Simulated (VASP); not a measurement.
# Rh in VASP: a series of runs, part 2 of 2

VASP 6.6.1. The steps go on from the part before.

### Step 3. Single point, PBE

The input, INCAR:

```
ALGO = Fast ; EDIFF = 1E-6
ENCUT = 520 ; GGA = PE
ISIF = 2 ; ISMEAR = 0
LASPH = True ; LCHARG = True
LELF = True ; LREAL = False
LVHAR = True ; LWAVE = False
NBANDS = 14 ; NELM = 60
PREC = Accurate ; SIGMA = 0.1
```

The input, KPOINTS:

```
k-points
0
Gamma
  24 24 24
```

The input, POSCAR:

```
Rh
1.0
    0.0000000000      1.9149204484      1.9149204484
    1.9149204484      0.0000000000      1.9149204484
    1.9149204484      1.9149204484      0.0000000000
Rh
1
Direct
    0.0000000000      0.0000000000      0.0000000000
```

Potentials or basis: VASP PAW PBE potentials, release 64 (Rh_pv).

Started as:

```
$ cat potpaw_PBE.64/Rh_pv/POTCAR > POTCAR
$ mpirun -np 1 vasp_std > vasp.out
```

OUTCAR:

```text
EDIFF = 1E-6
   ENCUT = 520
   GGA = PE
   ISIF = 2
   ISMEAR = 0
   LASPH = True
   LREAL = False
   NELM = 60
   PREC = Accurate

 ion  position               nearest neighbor table
   1  0.000  0.000  0.000-

  LATTYP: Found a face centered cubic cell.
 ALAT       =     3.8298408968

  Lattice vectors:

 A1 = (   0.0000000000,   1.9149204484,   1.9149204484)
 A2 = (   1.9149204484,   0.0000000000,   1.9149204484)
 A3 = (   1.9149204484,   1.9149204484,   0.0000000000)

Analysis of symmetry for initial positions (statically):
=====================================================================
 Subroutine PRICEL returns:
 Original cell was already a primitive cell.

 Routine SETGRP: Setting up the symmetry group for a
 face centered cubic supercell.

 Subroutine GETGRP returns: Found 48 space group operations
 (whereof 48 operations were pure point group operations)
 out of a pool of 48 trial point group operations.

The static configuration has the point symmetry O_h .

Analysis of symmetry for dynamics (positions and initial velocities):
=====================================================================
 Subroutine PRICEL returns:
[... 171 lines left out ...]
      7       8.5373      2.00000
      8      10.5534      2.00000
      9      10.5534      2.00000
     10      27.5272      0.00000
     11      32.1028      0.00000
     12      32.8680      0.00000
     13      32.8680      0.00000
     14      32.8680      0.00000
[... 377 lines left out ...]
      1     -35.4862      2.00000
      2     -34.9270      2.00000
      3     -34.9266      2.00000
      4       5.6517      2.00000
      5       8.4439      2.00000
      6       8.5484      2.00000
      7      11.1159      2.00000
      8      12.0255      0.00000
      9      12.6205      0.00000
     10      20.5314      0.00000
     11      27.2435      0.00000
     12      32.1019      0.00000
     13      32.5780      0.00000
     14      32.8602      0.00000

 [... further k-points ...]

------------------------ aborting loop because EDIFF is reached ----------------------------------------

  FORCE on cell =-STRESS in cart. coord.  units (eV):
  Direction    XX          YY          ZZ          XY          YZ          ZX
  --------------------------------------------------------------------------------------
  -------------------------------------------------------------------------------------
  Total        0.0002017      0.0002017      0.0002017      0.0000000      0.0000000      0.0000000
  in kB        0.0230127      0.0230127      0.0230127      0.0000000      0.0000000      0.0000000
  external PRESSURE =       0.0230127 kB  Pullay stress =       0.0000000 kB

 VOLUME and BASIS-vectors are now :
 -----------------------------------------------------------------------------
  energy-cutoff  :      520.00
  volume of cell :       14.04
      direct lattice vectors                 reciprocal lattice vectors
     0.000000000  1.914920448  1.914920448    -0.261107452  0.261107452  0.261107452
     1.914920448  0.000000000  1.914920448     0.261107452 -0.261107452  0.261107452
     1.914920448  1.914920448  0.000000000     0.261107452  0.261107452 -0.261107452

 POSITION                                       TOTAL-FORCE (eV/Angst)
 -----------------------------------------------------------------------------------
      0.00000      0.00000      0.00000        -0.000000      0.000000     -0.000000
 -----------------------------------------------------------------------------------
    total drift:                                0.000000     -0.000000     -0.000000

  FREE ENERGIE OF THE ION-ELECTRON SYSTEM (eV)
  ---------------------------------------------------
  free  energy   TOTEN  =        -7.2621059079 eV

  energy  without entropy=       -7.2560332069  energy(sigma->0) =       -7.25906956
```

OSZICAR:

```text
N       E                     dE             d eps       ncg     rms          rms(c)
DAV:   1     0.121100589818E+03    0.12110E+03   -0.87559E+03 11634   0.114E+03
DAV:   2    -0.617860585419E+01   -0.12728E+03   -0.12164E+03 12974   0.341E+02
DAV:   3    -0.775987397790E+01   -0.15813E+01   -0.15785E+01 13754   0.418E+01
DAV:   4    -0.776591323355E+01   -0.60393E-02   -0.60390E-02 13394   0.265E+00
DAV:   5    -0.776596857414E+01   -0.55341E-04   -0.55340E-04 13598   0.223E-01    0.961E+00
RMM:   6    -0.727945596850E+01    0.48651E+00   -0.80727E-01 12374   0.879E+00    0.332E+00
RMM:   7    -0.726529443637E+01    0.14162E-01   -0.29335E-02 12706   0.185E+00    0.157E+00
RMM:   8    -0.726237856484E+01    0.29159E-02   -0.54615E-03 13694   0.829E-01    0.223E-01
RMM:   9    -0.726209977381E+01    0.27879E-03   -0.61247E-04 14160   0.274E-01    0.150E-02
RMM:  10    -0.726210839362E+01   -0.86198E-05   -0.66147E-05 14255   0.103E-01    0.137E-02
RMM:  11    -0.726210588552E+01    0.25081E-05   -0.37840E-06 12839   0.236E-02    0.190E-03
RMM:  12    -0.726210590787E+01   -0.22352E-07   -0.76999E-07  9554   0.109E-02
   1 F= -.72621059E+01 E0= -.72590696E+01  d E =-.607270E-02
```

Run time: 26 s. Hardware: 1 thread of Intel Xeon 6975P-C (Granite Rapids), shared host; peak memory 0.18 GiB.

Results:

* Free energy: -7.2621 eV
* Pressure: 0.0 GPa
* Band gap on the k mesh: zero (an odd number of electrons rules out a gap without spin polarisation)

### Step 4. Relaxation of cell and atoms, PBE

The input, INCAR:

```
SYSTEM = Rh
ALGO     = Normal         ! electronic algorithm
EDIFF    = 1E-6           ! SCF threshold, eV
EDIFFG   = -0.01          ! ionic threshold
ENCUT    = 600            ! plane-wave cutoff, eV
GGA      = PE             ! functional
IBRION   = 2              ! ionic algorithm
ISIF     = 3              ! what is computed and relaxed
ISMEAR   = 0              ! smearing method
LASPH    = .TRUE.         ! aspherical terms in the spheres
LCHARG   = .FALSE.        ! write CHGCAR
LREAL    = .FALSE.        ! projectors in reciprocal space
LWAVE    = .FALSE.        ! write WAVECAR
NELM     = 80             ! most SCF steps
NSW      = 100            ! ionic steps
PREC     = Accurate       ! precision mode
SIGMA    = 0.1            ! smearing width, eV
```

The input, KPOINTS:

```
k-points
0
G
  24 24 24
  0 0 0
```

The input, POSCAR:

```
Rh
1.0
    0.0000000000      1.9186386323      1.9186386323
    1.9186386323      0.0000000000      1.9186386323
    1.9186386323      1.9186386323      0.0000000000
Rh
1
Direct
    0.0000000000      0.0000000000      0.0000000000
```

Started as:

```
$ cat potpaw_PBE.64/Rh_pv/POTCAR > POTCAR
$ mpirun -np 1 vasp_std > vasp.out
```

It took 42 s on 1 thread of Intel Xeon 6975P-C (Granite Rapids), shared host; peak memory 0.21 GiB.

The run converged. Its results:

- Free energy: -7.2624 eV
- Relaxed volume: 14.04 Å³/atom
- Relaxed cell: a = 2.708 Å, b = 2.708 Å, c = 2.708 Å, α = 60.00°, β = 60.00°, γ = 60.00°
- Space group after relaxing (to 0.1 Å): Fm-3m (No. 225)
- Energy gained by relaxing: 0.4 meV/atom
- Ionic steps: 3
- Pressure after relaxing: 0.0 GPa
- Band gap on the k mesh: zero (an odd number of electrons rules out a gap without spin polarisation)

Step by step:
| step | energy change (eV) | largest force (eV/Å) | pressure (GPa) | volume (Å³) |
| --- | --- | --- | --- | --- |
| 1 | 0.0000 | 0.0000 | -1.59 | 14.13 |
| 2 | 0.0018 | 0.0000 | 3.79 | 13.84 |
| 3 | -0.0004 | 0.0000 | 0.01 | 14.04 |

Final structure:
```
Rh
1.0
     0.00000    1.91463    1.91463
     1.91463    0.00000    1.91463
     1.91463    1.91463    0.00000
Rh
1
Direct
  0.00000 0.00000 0.00000
```

Levels at points of the mesh, in eV from the Fermi level:
```csv
k point,band 5,band 6,band 7,band 8,band 9,band 10
"(0.00, 0.00, 0.00)",-2.98,-2.98,-2.98,-0.96,-0.96,16.01
"(0.50, 0.00, 0.00)",-3.05,-3.05,0.55,0.55,0.76,8.43
"(0.50, 0.50, 0.00)",-5.76,0.52,0.95,0.95,3.24,12.02
```

### Step 5. Summary

| task | cell | k mesh | cutoff (eV) | gap on the mesh (eV) | pressure (GPa) |
| --- | --- | --- | --- | --- | --- |
| single point | a = 3.837 Å, 4 atoms, atomic positions A | 4 × 4 × 4 | 520 | none | 0.1 |
| single point | a = 2.708 Å, angles 60.0°, 1 atom, atomic positions B | 24 × 24 × 24 | 520 | none | 0.0 |
| relaxation of cell and atoms | relaxed from a = 2.713 Å, angles 60.0°, 1 atom, atomic positions B | 24 × 24 × 24 | 600 | none | 0.0 |

Alike in all rows: level PBE; potentials or basis VASP PAW PBE potentials, release 64 (Rh_pv); no spin polarisation; smearing gaussian 0.1 eV.

Caveats: some runs use coarse meshes.

Total energies depend on the potentials used, so only differences within one code and one set of settings carry meaning.
